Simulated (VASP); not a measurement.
Crystal: AgCl.

```
Ag Cl
1.0
     0.00000    2.77315    2.77315
     2.77315    0.00000    2.77315
     2.77315    2.77315    0.00000
Ag Cl
1 1
Direct
  0.50000 0.50000 0.50000
  0.00000 0.00000 0.00000
```

```yaml
Program: VASP 6.6.1
Task: relaxation of cell and atoms
Functional: LDA
Potentials_or_basis: VASP PAW LDA potentials, release 64 (Ag, Cl)
Cutoff: 500 eV
k_mesh: 8 × 8 × 8
Occupations: gaussian, width 0.02 eV
Spin: no spin polarisation
```

At the start: pressure -5.6 GPa; volume 21.33 Å³/atom.

Task: Where does the relaxation end?

Result: Over 3 steps the energy falls by 41.5 meV/atom and the volume is 19.19 Å³/atom (-10.0 %); space group Fm-3m (No. 225, to 0.1 Å) before and after.

The path:
| step | energy change (eV) | largest force (eV/Å) | pressure (GPa) | volume (Å³) |
| --- | --- | --- | --- | --- |
| 1 | 0.0000 | 0.0000 | -5.58 | 42.65 |
| 2 | -0.0829 | 0.0000 | 0.28 | 38.23 |
| 3 | -0.0830 | 0.0000 | 0.00 | 38.38 |

Final structure:
```
Ag Cl
1.0
     0.00000    2.67730    2.67730
     2.67730    0.00000    2.67730
     2.67730    2.67730    0.00000
Ag Cl
1 1
Direct
  0.50000 0.50000 0.50000
  0.00000 0.00000 0.00000
```

Cost: the LDA cell relaxation behind this (2 atoms in its input) took 42 s (wall time) on one MPI rank of Intel Xeon 8259CL. Command: `mpirun -np 1 vasp_std > vasp.out`. The host was shared, so the time is rough.
